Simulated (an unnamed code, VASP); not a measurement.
**In3GaSbN: VASP beside the unnamed code**

Contents of INCAR:

```
  ALGO = Normal
  EDIFF = 1E-7
  EDIFFG = -0.04
  ENCUT = 700
  GGA = PE
  GGA_COMPAT = False
  IBRION = 2
  ISIF = 3
  ISMEAR = 0
  LASPH = True
  LCHARG = False
  LREAL = False
  LWAVE = False
  NELM = 120
  NELMIN = 4
  NSW = 90
  PREC = Accurate
  SIGMA = 0.1
```

Contents of KPOINTS:

```
k-points
0
Gamma
  6 6 2
```

The input POSCAR:

```
In3GaSbN
1.0
    4.4764831000      0.0000000000      0.0000000000
   -2.2382415500      3.8767480900      0.0000000000
    0.0000000000      0.0000000000      8.4284537700
In Ga Sb N
3 1 1 1
Direct
    0.6666666700      0.3333333300      0.2581529600
    0.6666666700      0.3333333300      0.7418470400
    0.6666666700      0.3333333300      0.0000000000
    0.6666666700      0.3333333300      0.5000000000
    0.0000000000      0.0000000000      0.0000000000
    0.3333333300      0.6666666700      0.0000000000
```

Input for the unnamed code:

```yaml
crystal:
  lattice:
    - [4.4764831, 0.0, 0.0]
    - [-2.23824155, 3.87674809, 0.0]
    - [0.0, 0.0, 8.42845377]
  atoms:
    - { symbol: In, position: [0.66666667, 0.33333333, 0.25815296] }
    - { symbol: In, position: [0.66666667, 0.33333333, 0.74184704] }
    - { symbol: In, position: [0.66666667, 0.33333333, 0.0] }
    - { symbol: Ga, position: [0.66666667, 0.33333333, 0.5] }
    - { symbol: Sb, position: [0.0, 0.0, 0.0] }
    - { symbol: "N", position: [0.33333333, 0.66666667, 0.0] }
basis:
  ecutwfc: 420
kpoints:
  mp_grid: { grid: [6, 6, 2] }
hamiltonian:
  xc: pbe
scf:
  occupations: { method: gaussian, width: 0.1 }
  lower_state_search: "off"
output:
  forces: true
  stress: true
  eigenvalues: true
relax:
  adjacent_minimum: "off"
  f_tol: 0.04
  max_steps: 70
  cell: { stress_tol: 0.4 }
```

Alike in both runs: task relaxation of cell and atoms; functional PBE; k mesh 6 × 6 × 2; occupations gaussian, width 0.1 eV; no spin polarisation.

|  | VASP | unnamed code |
| --- | --- | --- |
| version | VASP 6.6.1 | unnamed code |
| potentials or method | VASP PAW PBE potentials, release 64 (In_d, Ga_d, Sb_d_GW, N) | scalar-relativistic, plane waves, PAW |
| plane-wave cutoff (eV) | 700 | 420 |
| valence electrons in the cell | 72 | 72 |

|  | VASP | unnamed code | unnamed code less VASP |
| --- | --- | --- | --- |
| gap on the k mesh at the Fermi level, each at its own relaxed structure (eV) | none | none | - |
| relaxed volume (Å³/atom) | 36.74 | 36.93 | +0.192 |
| relaxed length of the cell vector where the two differ most in proportion (Å) | 11.393 | 11.434 | +0.0409 |

A gap of «none» marks a metal or a gap that the smearing closes.

The k mesh is coarse, so the values compare programs but aren't converged. Spin-orbit coupling is off throughout. Noted on VASP's run: the volume moved by over 15 %.

How long it took:

- unnamed code: 151 s of wall time on 1 thread of an Intel Xeon at 2.7 GHz, started by `dft run input.yaml --threads 1 --pin off --max-ram 2560MiB --backend cpu --events-out ev --progress --plain --runs-dir out`.

Each time is that of a single run on a shared host, so it is rough. The unnamed code's time covers its whole relaxation, of 13 steps. The unnamed code was a development build. These times show the scale of the cost.
